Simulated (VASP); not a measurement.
Runs of VASP 6.6.1 on BN. The structure is that of space group F-43m (No. 216), or close to it. The cells are those of the table. 

```tsv
cell	gap on the mesh (eV)	pressure (GPa)
a = 2.564, b = 2.564, c = 2.602 Å, angles 59.5, 59.5, 61.0°, 2 atoms	(a)	-10.9
a = 2.584, b = 2.584, c = 2.526 Å, angles 60.7, 60.7, 58.5°, 2 atoms	4.57	-5.3
a = 2.564, b = 2.564, c = 2.526 Å, angles 60.5, 60.5, 59.0°, 2 atoms	4.72	0.3
a = 2.603, b = 2.603, c = 2.564 Å, angles 60.5, 60.5, 59.0°, 2 atoms	4.68	-16.0
a = 2.583, b = 2.583, c = 2.602 Å, angles 59.8, 59.8, 60.5°, 2 atoms	4.68	-16.1
a = 2.545, b = 2.545, c = 2.602 Å, angles 59.3, 59.3, 61.5°, 2 atoms	4.19	(b)
```

Alike in all rows: task single point; level r2SCAN; potentials or basis VASP PAW PBE potentials, release 64 (B_h, N_h); no spin polarisation; k mesh 12 × 12 × 12; cutoff (eV) 1460; smearing gaussian 0.05 eV.

Problem. Fill in the values left out.

Solution. (a) 4.44; (b) -5.4.

Caveats: the PAW data sets were made with another functional, which shifts forces and pressure a little; the stress differs along the axes, from -17 to 1 GPa (at least some runs); the stress differs along the axes, from -26 to 5 GPa (at least some runs); the stress differs along the axes, from -13 to 7 GPa (at least some runs); the stress differs along the axes, from -29 to -10 GPa (at least some runs); the stress differs along the axes, from -19 to -10 GPa (at least some runs); the stress differs along the axes, from -14 to 13 GPa (at least some runs).

A k mesh can miss the band edges.

Timing: 6 timed runs behind this (r2SCAN single point; inputs of 2 atoms) took 79 s to 4.1 min of wall time each (median 2.6 min), on one MPI rank of various AMD EPYC and Intel Xeon processors. Launch command: `mpirun -np 1 vasp_std > vasp.out`. The hosts were shared with other jobs, which can slow a run.
